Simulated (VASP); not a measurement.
# Ge (Fd-3m) in VASP: single point with PBEsol

Aim: the single point of Ge with PBEsol.

All numbers are computed with VASP 6.6.1; they aren't measurements. Logs are shortened: lines on timing, memory, paths and dates and some standing lists are left out, and cuts for length are marked.

## (1) The cell of the first run

Symmetry: Fd-3m, No. 227, cubic system. Conventional cell: a = 5.676 Å, b = 5.676 Å, c = 5.676 Å, α = 90.00°, β = 90.00°, γ = 90.00°. Within 3.2 Å of Ge (site symmetry -43m) lie 4 Ge at 2.46 Å.

## (2) Single point, PBEsol

File INCAR:

```
SYSTEM = Ge
ALGO = Normal
EDIFF = 1E-6
ENCUT = 500
GGA = PS
GGA_COMPAT = .FALSE.
ISIF = 2
ISMEAR = 0
LASPH = .TRUE.
LCHARG = .FALSE.
LREAL = .FALSE.
LWAVE = .FALSE.
NBANDS = 21
NELM = 120
PREC = Accurate
SIGMA = 0.1
```

File KPOINTS:

```
k-points
0
G
  12 12 12
  0 0 0
```

File POSCAR:

```
Ge
1.0
    0.0000000000      2.8378824549      2.8378824549
    2.8378824549      0.0000000000      2.8378824549
    2.8378824549      2.8378824549      0.0000000000
Ge
2
Direct
    0.0000000000      0.0000000000      0.0000000000
    0.2500000000      0.2500000000      0.2500000000
```

Potentials or basis: VASP PAW PBE potentials, release 64 (Ge_d).

Run with:

```
> cat potpaw_PBE.64/Ge_d/POTCAR > POTCAR
> mpirun -np 1 vasp_std > vasp.out
```

OUTCAR:

```text
SYSTEM = Ge
   EDIFF = 1E-6
   ENCUT = 500
   GGA = PS
   ISIF = 2
   ISMEAR = 0
   LASPH = .TRUE.
   LREAL = .FALSE.
   NELM = 120
   PREC = Accurate

 ion  position               nearest neighbor table
   1  0.000  0.000  0.000-   2 2.46   2 2.46   2 2.46   2 2.46
   2  0.250  0.250  0.250-   1 2.46   1 2.46   1 2.46   1 2.46

  LATTYP: Found a face centered cubic cell.
 ALAT       =     5.6757649098

  Lattice vectors:

 A1 = (   0.0000000000,   2.8378824549,   2.8378824549)
 A2 = (   2.8378824549,   0.0000000000,   2.8378824549)
 A3 = (   2.8378824549,   2.8378824549,   0.0000000000)

Analysis of symmetry for initial positions (statically):
=====================================================================
 Subroutine PRICEL returns:
 Original cell was already a primitive cell.

 Routine SETGRP: Setting up the symmetry group for a
 face centered cubic supercell.

 Subroutine GETGRP returns: Found 48 space group operations
 (whereof 24 operations were pure point group operations)
 out of a pool of 48 trial point group operations.

The static configuration has the point symmetry T_d .
 The point group associated with its full space group is O_h .

Analysis of symmetry for dynamics (positions and initial velocities):
=====================================================================
 Subroutine PRICEL returns:
 Original cell was already a primitive cell.

 Routine SETGRP: Setting up the symmetry group for a
 face centered cubic supercell.

 Subroutine GETGRP returns: Found 48 space group operations
 (whereof 24 operations were pure point group operations)
 out of a pool of 48 trial point group operations.

The dynamic configuration has the point symmetry T_d .
 The point group associated with its full space group is O_h .

 Subroutine INISYM returns: Found 48 space group operations
 (whereof 24 operations are pure point group operations),
 and found     1 'primitive' translations

----------------------------------------------------------------------------------------

                                     Primitive cell

  volume of cell :      45.7102

  direct lattice vectors                    reciprocal lattice vectors
     0.000000000  2.837882455  2.837882455    -0.176187706  0.176187706  0.176187706
     2.837882455  0.000000000  2.837882455     0.176187706 -0.176187706  0.176187706
     2.837882455  2.837882455  0.000000000     0.176187706  0.176187706 -0.176187706

  length of vectors
     4.013371856  4.013371856  4.013371856     0.305166059  0.305166059  0.305166059

  position of ions in fractional coordinates (direct lattice)
     0.000000000  0.000000000  0.000000000
     0.250000000  0.250000000  0.250000000

  ion indices of the primitive-cell ions
   primitive index   ion index
                 1           1
                 2           2

----------------------------------------------------------------------------------------

 KPOINTS: k-points

Automatic generation of k-mesh.
 Grid dimensions read from file:
 generate k-points for:   12   12   12

 Generating k-lattice:

  Cartesian coordinates                     Fractional coordinates (reciprocal lattice)
    -0.014682309  0.014682309  0.014682309     0.083333333  0.000000000  0.000000000
     0.014682309 -0.014682309  0.014682309     0.000000000  0.083333333  0.000000000
     0.014682309  0.014682309 -0.014682309     0.000000000  0.000000000  0.083333333

  Length of vectors
     0.025430505  0.025430505  0.025430505

  Shift w.r.t. Gamma in fractional coordinates (k-lattice)
     0.000000000  0.000000000  0.000000000

 Subroutine IBZKPT returns following result:
 ===========================================

 Found     72 irreducible k-points:

 Following reciprocal coordinates:
            Coordinates               Weight
  0.000000  0.000000  0.000000      1.000000
  0.083333  0.000000  0.000000      8.000000
  0.166667  0.000000  0.000000      8.000000
  0.250000  0.000000  0.000000      8.000000
  0.333333  0.000000  0.000000      8.000000
  0.416667  0.000000  0.000000      8.000000
[... 16 lines left out ...]
  0.500000  0.166667  0.000000     24.000000
 -0.416667  0.166667  0.000000     24.000000
 [... further k-points ...]
   k-points           NKPTS =     72   k-points in BZ     NKDIM =     72   number of bands    NBANDS=     21
   number of dos      NEDOS =    301   number of ions     NIONS =      2
   total plane-waves  NPLWV =  27000
   dimension x,y,z NGX =    30 NGY =   30 NGZ =   30
   dimension x,y,z NGXF=    60 NGYF=   60 NGZF=   60
   ions per type =               2
   NGX,Y,Z   is equivalent  to a cutoff of  12.43, 12.43, 12.43 a.u.
   NGXF,Y,Z  is equivalent  to a cutoff of  24.85, 24.85, 24.85 a.u.
 SYSTEM =  Ge
   PREC   = accura    normal or accurate (medium, high low for compatibility)
   ISTART =      0    job   : 0-new  1-cont  2-samecut
   ICHARG =      2    charge: 1-file 2-atom 10-const
   ISPIN  =      1    spin polarized calculation?
   LNONCOLLINEAR =      F non collinear calculations
   LSORBIT =      F    spin-orbit coupling
   LASPH  =      T    aspherical Exc in radial PAW
   ENCUT  =  500.0 eV  36.75 Ry    6.06 a.u.   7.32  7.32  7.32*2*pi/ulx,y,z
   NELM   =    120;   NELMIN=  2; NELMDL= -5     # of ELM steps
   EDIFF  = 0.1E-05   stopping-criterion for ELM
   LREAL  =      F    real-space projection
   EDIFFG = 0.1E-04   stopping-criterion for IOM
   NSW    =      0    number of steps for IOM
   IBRION =     -1    ionic relax: 0-MD 1-quasi-New 2-CG
   NFREE  =      0    steps in history (QN), initial steepest desc. (CG)
   ISIF   =      2    stress and relaxation
   ISYM   =      2    0-nonsym 1-usesym 2-fastsym
   POTIM  = 0.5000    time-step for ionic-motion
   TEBEG  =    0.0;   TEEND  =   0.0 temperature during run
   PSTRESS=    0.0 pullay stress
   NELECT =      28.0000    total number of electrons
   NUPDOWN=      -1.0000    fix difference up-down
   EMIN   =  10.00;   EMAX   =-10.00  energy-range for DOS
   EFERMI =   0.00;   METHOD = LEGACY
   ISMEAR =     0;   SIGMA  =   0.10  broadening in eV -4-tet -1-fermi 0-gaus
   EFERMI_NEDOS =   21; number of points for ismear=-14 and -15
   IALGO  =     38    algorithm
   IMIX   =      4    mixing-type and parameters
     AMIX     =   0.40;   BMIX     =  1.00
     AMIX_MAG =   1.60;   BMIX_MAG =  1.00
  volume/ion in A,a.u.               =      22.86       154.23
  Fermi-wavevector in a.u.,A,eV,Ry     =   1.390347  2.627374 26.300931  1.933064
  Thomas-Fermi vector in A             =   2.514290
   LORBIT       =      0    0 simple, 1 ext, 2 COOP (PROOUT), +10 PAW based schemes
   GGA     = PS    functional components
   LHFCALC =     F    Hartree Fock is set to
   AEXX    =    0.0000 exact exchange contribution
   IVDW    =     0    specifies the selected vdW correction
   LEPSILON=     F    determine dielectric tensor
   LRPA    =     F    only Hartree local field effects (RPA)
 non-spin polarized calculation
 Gauss-broadening in eV      SIGMA  =   0.10
  energy-cutoff  :      500.00
  volume of cell :       45.71
 maximum number of plane-waves:      1211
 NGX is ok and might be reduce to    30

 number of electron      28.0000014 magnetization

 Free energy of the ion-electron system (eV)
  ---------------------------------------------------
  ext. energy  EPLUGINS =         0.00000000
  ---------------------------------------------------
  free energy    TOTEN  =        -9.87352224 eV

  energy without entropy =       -9.87327049  energy(sigma->0) =       -9.87339636

 E-fermi :   4.7779     XC(G=0): -10.0839

 val. band max:        4.7691118072   @ k =   0.0000   0.0000   0.0000
 cond. band min:       4.8629441916   @ k =   0.5000   0.0000   0.0000
 fundamental gap:      0.0938323844
 Fermi energy:         4.7778644193

 k-point     1 :       0.0000    0.0000    0.0000
  band No.  band energies     occupation
      1     -19.9800      2.00000
      2     -19.9800      2.00000
      3     -19.9800      2.00000
      4     -19.9440      2.00000
      5     -19.9440      2.00000
      6     -19.7371      2.00000
[... 13 lines left out ...]
     20      14.2239      0.00000
     21      14.2239      0.00000

 k-point     2 :       0.0833    0.0000    0.0000
  band No.  band energies     occupation
      1     -19.9841      2.00000
      2     -19.9841      2.00000
      3     -19.9788      2.00000
      4     -19.9384      2.00000
      5     -19.9384      2.00000
      6     -19.7438      2.00000
[... 13 lines left out ...]
     20      13.6288      0.00000
     21      13.6288      0.00000

 k-point     3 :       0.1667    0.0000    0.0000
  band No.  band energies     occupation
      1     -19.9916      2.00000
      2     -19.9916      2.00000
      3     -19.9757      2.00000
      4     -19.9270      2.00000
      5     -19.9270      2.00000
      6     -19.7539      2.00000
[... 13 lines left out ...]
     20      13.0605      0.00000
     21      13.0605      0.00000

 k-point     4 :       0.2500    0.0000    0.0000
  band No.  band energies     occupation
      1     -19.9977      2.00000
      2     -19.9977      2.00000
      3     -19.9714      2.00000
      4     -19.9161      2.00000
      5     -19.9161      2.00000
      6     -19.7625      2.00000
[... 13 lines left out ...]
     20      13.0367      0.00000
     21      13.0367      0.00000

 k-point     5 :       0.3333    0.0000    0.0000
  band No.  band energies     occupation
      1     -20.0016      2.00000
      2     -20.0016      2.00000
      3     -19.9670      2.00000
      4     -19.9083      2.00000
      5     -19.9083      2.00000
      6     -19.7680      2.00000
[... 13 lines left out ...]
     20      13.6737      0.00000
     21      13.6737      0.00000

 k-point     6 :       0.4167    0.0000    0.0000
  band No.  band energies     occupation
      1     -20.0034      2.00000
      2     -20.0034      2.00000
      3     -19.9637      2.00000
      4     -19.9041      2.00000
      5     -19.9041      2.00000
      6     -19.7706      2.00000
[... 13 lines left out ...]
     20      14.8266      0.00000
     21      14.8266      0.00000

 k-point     7 :       0.5000    0.0000    0.0000
  band No.  band energies     occupation
      1     -20.0039      2.00000
      2     -20.0039      2.00000
      3     -19.9625      2.00000
      4     -19.9029      2.00000
      5     -19.9029      2.00000
      6     -19.7712      2.00000
[... 13 lines left out ...]
     20      15.6764      0.00000
     21      15.8839      0.00000
[... 291 lines left out ...]
      1     -19.9996      2.00000
      2     -19.9943      2.00000
      3     -19.9808      2.00000
      4     -19.9192      2.00000
      5     -19.8933      2.00000
      6     -19.8021      2.00000
[... 13 lines left out ...]
     20      13.8760      0.00000
     21      14.6853      0.00000

 k-point    21 :       0.3333    0.1667    0.0000
  band No.  band energies     occupation
      1     -20.0091      2.00000
      2     -19.9995      2.00000
      3     -19.9694      2.00000
      4     -19.9085      2.00000
      5     -19.8824      2.00000
      6     -19.8120      2.00000
[... 13 lines left out ...]
     20      14.3290      0.00000
     21      14.9926      0.00000

 k-point    22 :       0.4167    0.1667    0.0000
  band No.  band energies     occupation
      1     -20.0163      2.00000
      2     -20.0039      2.00000
      3     -19.9568      2.00000
      4     -19.8985      2.00000
      5     -19.8782      2.00000
      6     -19.8138      2.00000
[... 13 lines left out ...]
     20      14.8579      0.00000
     21      15.8554      0.00000

 k-point    23 :       0.5000    0.1667    0.0000
  band No.  band energies     occupation
      1     -20.0202      2.00000
      2     -20.0073      2.00000
      3     -19.9462      2.00000
      4     -19.8898      2.00000
      5     -19.8816      2.00000
      6     -19.8070      2.00000
[... 13 lines left out ...]
     20      15.6233      0.00000
     21      15.9125      0.00000

 k-point    24 :      -0.4167    0.1667    0.0000
  band No.  band energies     occupation
      1     -20.0204      2.00000
      2     -20.0098      2.00000
      3     -19.9406      2.00000
      4     -19.8907      2.00000
      5     -19.8836      2.00000
      6     -19.7937      2.00000
[... 13 lines left out ...]
     20      14.3692      0.00000
     21      14.9440      0.00000

 [... further k-points ...]

------------------------ aborting loop because EDIFF is reached ----------------------------------------

  FORCE on cell =-STRESS in cart. coord.  units (eV):
  Direction    XX          YY          ZZ          XY          YZ          ZX
  --------------------------------------------------------------------------------------
  -------------------------------------------------------------------------------------
  Total       -0.1380219     -0.1380219     -0.1380219      0.0000000      0.0000000     -0.0000000
  in kB       -4.8377719     -4.8377719     -4.8377719      0.0000000      0.0000000     -0.0000000
  external PRESSURE =      -4.8377719 kB  Pullay stress =       0.0000000 kB

 VOLUME and BASIS-vectors are now :
 -----------------------------------------------------------------------------
  energy-cutoff  :      500.00
  volume of cell :       45.71
      direct lattice vectors                 reciprocal lattice vectors
     0.000000000  2.837882455  2.837882455    -0.176187706  0.176187706  0.176187706
     2.837882455  0.000000000  2.837882455     0.176187706 -0.176187706  0.176187706
     2.837882455  2.837882455  0.000000000     0.176187706  0.176187706 -0.176187706

 POSITION                                       TOTAL-FORCE (eV/Angst)
 -----------------------------------------------------------------------------------
      0.00000      0.00000      0.00000         0.000000      0.000000      0.000000
      1.41894      1.41894      1.41894        -0.000000     -0.000000     -0.000000
 -----------------------------------------------------------------------------------
    total drift:                                0.000000     -0.000000      0.000000

  FREE ENERGIE OF THE ION-ELECTRON SYSTEM (eV)
  ---------------------------------------------------
  free  energy   TOTEN  =        -9.8735222350 eV

  energy  without entropy=       -9.8732704875  energy(sigma->0) =       -9.87339636
```

Run time: 43 s. Hardware: 1 thread of Intel Xeon 8481C, shared host; peak memory 0.2 GiB.

What came out:

| Property | Result |
| --- | --- |
| Free energy | -9.8735 eV |
| Pressure | -0.5 GPa |
| Band gap on the k mesh | zero (filled and empty bands touch) |

Caveat: semilocal functionals underestimate gaps, and a narrow one can read as zero; the PAW data sets were made with another functional, which shifts forces and pressure a little.

The gap in the log of VASP goes by the Fermi energy; the results here count the filled bands.